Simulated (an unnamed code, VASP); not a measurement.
## Sn: VASP beside the unnamed code

```
Sn
1.0
    -1.94729    1.94729    1.87240
     1.94729   -1.94729    1.87240
     1.94729    1.94729   -1.87240
Sn
1
Direct
  0.00000 0.00000 0.00000
```

Change from the starting cell: strain +0.0400 x Voigt [1, 1, 0, 0, 0, 0], atoms carried along.

Alike in both runs: task single point; functional PBEsol; k mesh 22 × 22 × 22; occupations gaussian, width 0.15 eV; no spin polarisation.

```csv
,VASP,unnamed code
version,VASP 6.6.1,unnamed code
potentials or method,"VASP PAW PBE potentials, release 64 (Sn_d)","scalar-relativistic, plane waves, PAW"
plane-wave cutoff (eV),520,420
valence electrons in the cell,14,14
```

```csv
,VASP,unnamed code,unnamed code less VASP
gap on the k mesh at the Fermi level (eV),none,none,-
pressure (GPa),-3.8,-3.8,-0.03
"traceless stress, the component that is largest in VASP (GPa)",-0.60,-0.60,-0.003
```

VASP's potentials were made for PBE, not for PBEsol. A gap of «none» marks a metal or a gap that the smearing closes.

Run times:

- unnamed code: 14 s of wall time on 1 thread of an Arm Neoverse V1, started by `dft run input.yaml --threads 1 --pin off --max-ram 2560MiB --backend cpu --events-out ev --progress --plain --runs-dir out`.

Each run was timed once on a host shared with other jobs, which can slow it. A time includes anything else that the run computed. The unnamed code was a development build. These times show the scale of the cost.
